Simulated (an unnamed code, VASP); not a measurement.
# Two plane-wave programs on Sb2Se3

```
Sb Se
1.0
     4.47351    0.00000    0.00000
     0.00000    4.47351    0.00000
     0.00000    0.00000    6.58894
Sb Se
2 3
Direct
  0.00000 0.00000 0.72113
  0.50000 0.50000 0.28981
  0.50000 0.00000 0.99346
  0.00000 0.50000 0.99346
  0.00000 0.00000 0.27214
```

Change from the starting cell: species swapped into the Cu3Te2 type (P4mm, No. 99).

Alike in both runs: task relaxation of cell and atoms; functional PBE; k mesh 3 × 3 × 2; occupations gaussian, width 0.15 eV; no spin polarisation.

|  | VASP | unnamed code |
| --- | --- | --- |
| version | VASP 6.6.1 | unnamed code |
| potentials or method | VASP PAW PBE potentials, release 64 (Sb, Se), cutoff 500 eV | scalar-relativistic, plane waves, PAW |
| valence electrons in the cell | 28 | 78 |

|  | VASP | unnamed code | unnamed code less VASP |
| --- | --- | --- | --- |
| gap on the k mesh at the Fermi level, each at its own relaxed structure (eV) | none | none | - |
| relaxed volume (Å³/atom) | 35.01 | 34.63 | -0.378 |
| relaxed length of the cell vector where the two differ most in proportion (Å) | 5.237 | 5.194 | -0.0438 |

A gap of «none» marks a metal or a gap that the smearing closes. VASP's potentials hold 28 valence electrons a cell and the unnamed code's 78, so a difference there can come from the potentials and not from the codes.

The k mesh is coarse, so the values compare programs but aren't converged. Neither program's run includes spin-orbit coupling. Noted on VASP's run: the volume moved by over 15 %.

Cost of the runs:

- unnamed code: 26 s of wall time on 1 thread of an Intel Xeon 6975P-C (Granite Rapids), started by `dft run input.yaml --threads 1 --pin off --max-ram 2560MiB --backend cpu --events-out ev --progress --plain --runs-dir out`.

Each run was timed once on a host shared with other jobs, which can slow it. The unnamed code's time covers its whole relaxation, of 12 steps. The unnamed code was a development build. These times show the scale of the cost.
